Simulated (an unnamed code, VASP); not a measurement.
**One calculation of Ga5B, two programs**

The input INCAR:

```
SYSTEM = Ga5B
PREC     = Accurate       ! precision mode
ENCUT    = 600            ! plane-wave cutoff, eV
EDIFF    = 1E-7           ! SCF threshold, eV
ISMEAR   = 0              ! smearing method
SIGMA    = 0.1            ! smearing width, eV
LREAL    = .FALSE.        ! projectors in reciprocal space
LASPH    = .TRUE.         ! aspherical terms in the spheres
NELM     = 100            ! most SCF steps
ALGO     = Fast           ! electronic algorithm
ISIF     = 3              ! what is computed and relaxed
LWAVE    = .FALSE.        ! write WAVECAR
LCHARG   = .FALSE.        ! write CHGCAR
GGA      = PE             ! functional
IBRION   = 2              ! ionic algorithm
NSW      = 90             ! ionic steps
EDIFFG   = -0.04          ! ionic threshold
```

KPOINTS

```
regular mesh
0
G
  6 6 4
  0 0 0
```

File POSCAR:

```
Ga5B
1.0
    5.3548927100      0.0000000000      0.0000000000
   -2.6774463600      4.6374731300      0.0000000000
    0.0000000000      0.0000000000      4.3247865200
Ga B
5 1
Direct
    0.6666666700      0.3333333300      0.0000000000
    0.5000000000      0.0000000000      0.5000000000
    0.5000000000      0.5000000000      0.5000000000
    0.0000000000      0.5000000000      0.5000000000
    0.3333333300      0.6666666700      0.0000000000
    0.0000000000      0.0000000000      0.0000000000
```

Input for the unnamed code:

```yaml
crystal:
  lattice:
    - [5.35489271, 0.0, 0.0]
    - [-2.67744636, 4.63747313, 0.0]
    - [0.0, 0.0, 4.32478652]
  atoms:
    - { symbol: Ga, position: [0.66666667, 0.33333333, 0.0] }
    - { symbol: Ga, position: [0.5, 0.0, 0.5] }
    - { symbol: Ga, position: [0.5, 0.5, 0.5] }
    - { symbol: Ga, position: [0.0, 0.5, 0.5] }
    - { symbol: Ga, position: [0.33333333, 0.66666667, 0.0] }
    - { symbol: B, position: [0.0, 0.0, 0.0] }
basis:
  ecutwfc: 420
kpoints:
  mp_grid: { grid: [6, 6, 4] }
hamiltonian:
  xc: pbe
scf:
  occupations: { method: gaussian, width: 0.1 }
  lower_state_search: "off"
output:
  forces: true
  stress: true
  eigenvalues: true
relax:
  adjacent_minimum: "off"
  f_tol: 0.04
  max_steps: 70
  cell: { stress_tol: 0.4 }
```

Change from the starting cell: species swapped into the SrPd5 type (P6/mmm, No. 191).

Alike in both runs: task relaxation of cell and atoms; functional PBE; k mesh 6 × 6 × 4; occupations gaussian, width 0.1 eV; no spin polarisation.

|  | VASP | unnamed code |
| --- | --- | --- |
| version | VASP 6.6.1 | unnamed code |
| potentials or method | VASP PAW PBE potentials, release 64 (Ga_d, B) | scalar-relativistic, plane waves, PAW |
| plane-wave cutoff (eV) | 600 | 420 |
| valence electrons in the cell | 68 | 68 |

|  | VASP | unnamed code | unnamed code less VASP |
| --- | --- | --- | --- |
| gap on the k mesh at the Fermi level, each at its own relaxed structure (eV) | none | none | - |
| relaxed volume (Å³/atom) | 19.39 | 19.37 | -0.023 |
| relaxed length of the cell vector where the two differ most in proportion (Å) | 4.675 | 4.668 | -0.0075 |

A gap of «none» marks a metal or a gap that the smearing closes.

The k mesh is coarse, so the values compare programs but aren't converged.

Wall times: PBE cell relaxation in the unnamed code, 22 s on one thread of Intel Xeon Platinum 8488C (Sapphire Rapids). The hosts were shared, so the times are rough. The unnamed code was a development build.
